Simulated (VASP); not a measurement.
A run of VASP 6.6.1:

The input INCAR:

```
SYSTEM = PtS2
PREC = Accurate
ENCUT = 500
EDIFF = 1E-6
ISMEAR = 0
SIGMA = 0.05
LREAL = .False.
LASPH = .True.
NELM = 200
ALGO = Normal
ISIF = 2
LWAVE = .False.
LCHARG = .False.
ISPIN = 2
MAGMOM = 0 0 0
LORBIT = 11
NUPDOWN = 0.0
LMAXMIX = 4
GGA = PS
NBANDS = 22
GGA_COMPAT = .False.
```

KPOINTS

```
regular mesh
0
Gamma
  6 6 4
  0 0 0
```

POSCAR

```
PtS2
1.0
    3.5431995400      0.0000000000      0.0000000000
   -1.7715997700      3.0685008100      0.0000000000
    0.0000000000      0.0000000000      5.0388000900
Pt S
1 2
Direct
    0.0000000000      0.0000000000      0.0000000000
    0.3333333333      0.6666666667      0.2500000000
    0.6666666667      0.3333333333      0.7500000000
```

Potentials or basis: VASP PAW PBE potentials, release 64 (Pt, S).

Run with:

```bash
$ cat potpaw_PBE.64/Pt/POTCAR potpaw_PBE.64/S/POTCAR > POTCAR
$ mpirun -np 1 vasp_std > vasp.out
```

Hardware: 1 thread of Intel Xeon 8481C (shared host).

Q: Estimate the wall time of this run.

A: Wall time 37 s on 1 thread of Intel Xeon 8481C, on a shared host, peak memory 0.22 GiB. Counts: scf iterations 13, k points 24.
